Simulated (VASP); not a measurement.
# C (Fd-3m) in VASP: single point with r2SCAN

Aim: the single point of C with r2SCAN.

All numbers are computed with VASP 6.6.1; they aren't measurements. Logs are shortened: lines on timing, memory, paths and dates and some standing lists are left out, and cuts for length are marked.

### 1 The cell of the first run

The structure is cubic, space group Fd-3m (No. 227). The conventional cell has a = 3.560 Å, b = 3.560 Å, c = 3.560 Å, α = 90.00°, β = 90.00°, γ = 90.00°. Within 2.1 Å of C (site symmetry -43m) lie 4 C at 1.54 Å.

### 2 Single point, r2SCAN

The input, POSCAR:

```
C
1.0
    0.0000000000      1.7801417908      1.7801417908
    1.7801417908      0.0000000000      1.7801417908
    1.7801417908      1.7801417908      0.0000000000
C
2
Direct
    0.0000000000      0.0000000000      0.0000000000
    0.2500000000      0.2500000000      0.2500000000
```

The input, INCAR.step1:

```
  PREC = Accurate
  ENCUT = 660
  ISMEAR = 0
  SIGMA = 0.02
  LREAL = F
  LASPH = T
  NELM = 120
  NBANDS = 11
  GGA = PE
  ALGO = Normal
  EDIFF = 1E-5
  LWAVE = T
  LCHARG = F
  GGA_COMPAT = F
```

The input, INCAR.step2:

```
  PREC = Accurate
  ENCUT = 660
  EDIFF = 1E-6
  ISMEAR = 0
  SIGMA = 0.02
  LREAL = F
  LASPH = T
  NELM = 120
  ALGO = Normal
  ISIF = 2
  LWAVE = F
  LCHARG = T
  METAGGA = R2SCAN
  LMIXTAU = T
  LELF = T
  LVHAR = T
  NBANDS = 11
  ISTART = 1
  GGA_COMPAT = F
```

The input, KPOINTS:

```
regular mesh
0
Gamma
  12 12 12
```

Potentials or basis: VASP PAW PBE potentials, release 64 (C).

On the command line:

```sh
> cat potpaw_PBE.64/C/POTCAR > POTCAR
> cp INCAR.step1 INCAR
> mpirun -np 1 vasp_std > vasp.out
> cp INCAR.step2 INCAR
> mpirun -np 1 vasp_std > vasp.out
```

OUTCAR:

```text
PREC = Accurate
   ENCUT = 660
   EDIFF = 1E-6
   ISMEAR = 0
   LREAL = F
   LASPH = T
   NELM = 120
   ISIF = 2
   METAGGA = R2SCAN
   ISTART = 1

 ion  position               nearest neighbor table
   1  0.000  0.000  0.000-   2 1.54   2 1.54   2 1.54   2 1.54
   2  0.250  0.250  0.250-   1 1.54   1 1.54   1 1.54   1 1.54

  LATTYP: Found a face centered cubic cell.
 ALAT       =     3.5602835816

  Lattice vectors:

 A1 = (   0.0000000000,   1.7801417908,   1.7801417908)
 A2 = (   1.7801417908,   0.0000000000,   1.7801417908)
 A3 = (   1.7801417908,   1.7801417908,   0.0000000000)

Analysis of symmetry for initial positions (statically):
=====================================================================
 Subroutine PRICEL returns:
 Original cell was already a primitive cell.

 Routine SETGRP: Setting up the symmetry group for a
 face centered cubic supercell.

 Subroutine GETGRP returns: Found 48 space group operations
 (whereof 24 operations were pure point group operations)
 out of a pool of 48 trial point group operations.

The static configuration has the point symmetry T_d .
 The point group associated with its full space group is O_h .

Analysis of symmetry for dynamics (positions and initial velocities):
=====================================================================
 Subroutine PRICEL returns:
 Original cell was already a primitive cell.

 Routine SETGRP: Setting up the symmetry group for a
 face centered cubic supercell.

 Subroutine GETGRP returns: Found 48 space group operations
 (whereof 24 operations were pure point group operations)
 out of a pool of 48 trial point group operations.

The dynamic configuration has the point symmetry T_d .
 The point group associated with its full space group is O_h .

 Subroutine INISYM returns: Found 48 space group operations
 (whereof 24 operations are pure point group operations),
 and found     1 'primitive' translations

----------------------------------------------------------------------------------------

                                     Primitive cell

  volume of cell :      11.2822

  direct lattice vectors                    reciprocal lattice vectors
     0.000000000  1.780141791  1.780141791    -0.280876502  0.280876502  0.280876502
     1.780141791  0.000000000  1.780141791     0.280876502 -0.280876502  0.280876502
     1.780141791  1.780141791  0.000000000     0.280876502  0.280876502 -0.280876502
[... 91 lines left out ...]
   ISYM   =      2    0-nonsym 1-usesym 2-fastsym
   POTIM  = 0.5000    time-step for ionic-motion
   TEBEG  =    0.0;   TEEND  =   0.0 temperature during run
   PSTRESS=    0.0 pullay stress
   NELECT =       8.0000    total number of electrons
   NUPDOWN=      -1.0000    fix difference up-down
   EMIN   =  10.00;   EMAX   =-10.00  energy-range for DOS
   EFERMI =   0.00;   METHOD = LEGACY
   ISMEAR =     0;   SIGMA  =   0.02  broadening in eV -4-tet -1-fermi 0-gaus
   EFERMI_NEDOS =   21; number of points for ismear=-14 and -15
   IALGO  =     38    algorithm
   IMIX   =      4    mixing-type and parameters
     AMIX     =   0.40;   BMIX     =  1.00
     AMIX_MAG =   1.60;   BMIX_MAG =  1.00
  volume/ion in A,a.u.               =       5.64        38.07
  Fermi-wavevector in a.u.,A,eV,Ry     =   1.459846  2.758708 28.996041  2.131149
  Thomas-Fermi vector in A             =   2.576365
   LORBIT       =      0    0 simple, 1 ext, 2 COOP (PROOUT), +10 PAW based schemes
   METAGGA = R2SCAN    functional components
   LHFCALC =     F    Hartree Fock is set to
   AEXX    =    0.0000 exact exchange contribution
   IVDW    =     0    specifies the selected vdW correction
   LEPSILON=     F    determine dielectric tensor
   LRPA    =     F    only Hartree local field effects (RPA)
 non-spin polarized calculation
 Gauss-broadening in eV      SIGMA  =   0.02
  energy-cutoff  :      660.00
  volume of cell :       11.28
 maximum number of plane-waves:       448
 NGX is ok and might be reduce to    24

 number of electron       8.0000000 magnetization

 Free energy of the ion-electron system (eV)
  ---------------------------------------------------
  ext. energy  EPLUGINS =         0.00000000
  ---------------------------------------------------
  free energy    TOTEN  =       -19.66915700 eV

  energy without entropy =      -19.66915700  energy(sigma->0) =      -19.66915700

 E-fermi :   9.9603     XC(G=0): -14.2867

 val. band max:        9.7889081984   @ k =   0.0000   0.0000   0.0000
 cond. band min:      14.1455579928   @ k =   0.3333   0.3333   0.0000
 fundamental gap:      4.3566497944
 Fermi energy:         9.9603195864

 k-point     1 :       0.0000    0.0000    0.0000
  band No.  band energies     occupation
      1     -12.9800      2.00000
      2       9.7889      2.00000
      3       9.7889      2.00000
      4       9.7889      2.00000
      5      15.6399      0.00000
      6      15.6399      0.00000
      7      15.6399      0.00000
      8      23.7363      0.00000
      9      30.2623      0.00000
     10      37.2389      0.00000
     11      37.2389      0.00000
[... 309 lines left out ...]
 k-point    24 :      -0.4167    0.1667    0.0000
  band No.  band energies     occupation
      1      -6.5555      2.00000
      2      -3.4592      2.00000
      3       3.9479      2.00000
      4       5.9618      2.00000
      5      17.7173      0.00000
      6      20.5883      0.00000
      7      21.5761      0.00000
      8      26.2405      0.00000
      9      30.4118      0.00000
     10      35.1220      0.00000
     11      35.8896      0.00000

 [... further k-points ...]

------------------------ aborting loop because EDIFF is reached ----------------------------------------

  FORCE on cell =-STRESS in cart. coord.  units (eV):
  Direction    XX          YY          ZZ          XY          YZ          ZX
  --------------------------------------------------------------------------------------
  -------------------------------------------------------------------------------------
  Total        0.0095483      0.0095483      0.0095483      0.0000000     -0.0000000     -0.0000000
  in kB        1.3559447      1.3559447      1.3559447      0.0000000     -0.0000000     -0.0000000
  external PRESSURE =       1.3559447 kB  Pullay stress =       0.0000000 kB

 VOLUME and BASIS-vectors are now :
 -----------------------------------------------------------------------------
  energy-cutoff  :      660.00
  volume of cell :       11.28
      direct lattice vectors                 reciprocal lattice vectors
     0.000000000  1.780141791  1.780141791    -0.280876502  0.280876502  0.280876502
     1.780141791  0.000000000  1.780141791     0.280876502 -0.280876502  0.280876502
     1.780141791  1.780141791  0.000000000     0.280876502  0.280876502 -0.280876502

 POSITION                                       TOTAL-FORCE (eV/Angst)
 -----------------------------------------------------------------------------------
      0.00000      0.00000      0.00000        -0.000000     -0.000000     -0.000000
      0.89007      0.89007      0.89007         0.000000      0.000000      0.000000
 -----------------------------------------------------------------------------------
    total drift:                               -0.000000      0.000000      0.000000

  FREE ENERGIE OF THE ION-ELECTRON SYSTEM (eV)
  ---------------------------------------------------
  free  energy   TOTEN  =       -19.6691569986 eV

  energy  without entropy=      -19.6691569986  energy(sigma->0) =      -19.66915700
```

OSZICAR.step1:

```text
N       E                     dE             d eps       ncg     rms          rms(c)
DAV:   1     0.492523266240E+01    0.49252E+01   -0.57132E+03  1600   0.881E+02
DAV:   2    -0.183443939476E+02   -0.23270E+02   -0.22685E+02  2115   0.143E+02
DAV:   3    -0.188395434357E+02   -0.49515E+00   -0.49391E+00  1885   0.163E+01
DAV:   4    -0.188404047605E+02   -0.86132E-03   -0.86130E-03  1683   0.824E-01
DAV:   5    -0.188404057871E+02   -0.10266E-05   -0.10265E-05  1820   0.282E-02    0.557E+00
DAV:   6    -0.183545847037E+02    0.48582E+00   -0.25289E-01  1620   0.355E+00    0.332E+00
DAV:   7    -0.181910141073E+02    0.16357E+00   -0.30984E-01  1686   0.398E+00    0.758E-01
DAV:   8    -0.181928259137E+02   -0.18118E-02   -0.87561E-03  1653   0.706E-01    0.434E-02
DAV:   9    -0.181928651641E+02   -0.39250E-04   -0.60232E-05  1887   0.629E-02    0.243E-02
DAV:  10    -0.181928861869E+02   -0.21023E-04   -0.15526E-05  1668   0.348E-02    0.523E-03
DAV:  11    -0.181928862372E+02   -0.50268E-07   -0.24536E-07   822   0.460E-03
   1 F= -.18192886E+02 E0= -.18192886E+02  d E =-.502936E-14
```

Wall time 35 s (1 thread of Intel Xeon 8481C, shared host); peak memory 0.14 GiB.

What came out:

- Free energy: -19.6692 eV
- Pressure: 0.1 GPa
- Band gap on the k mesh: 4.36 eV (least direct gap 5.85 eV)

Levels at points of the mesh, in eV from the valence-band top:
```csv
k point,band 1,band 2,band 3,band 4,band 5,band 6,band 7,band 8
"(0.00, 0.00, 0.00)",-22.77,0.00,0.00,0.00,5.85,5.85,5.85,13.95
"(0.50, 0.00, 0.00)",-16.79,-14.11,-2.99,-2.99,8.90,8.90,9.20,16.75
"(0.50, 0.50, 0.00)",-13.63,-13.63,-6.69,-6.69,5.01,5.01,17.96,17.96
```

Caveat: the PAW data sets were made with another functional, which shifts forces and pressure a little. A k mesh can miss the band edges.
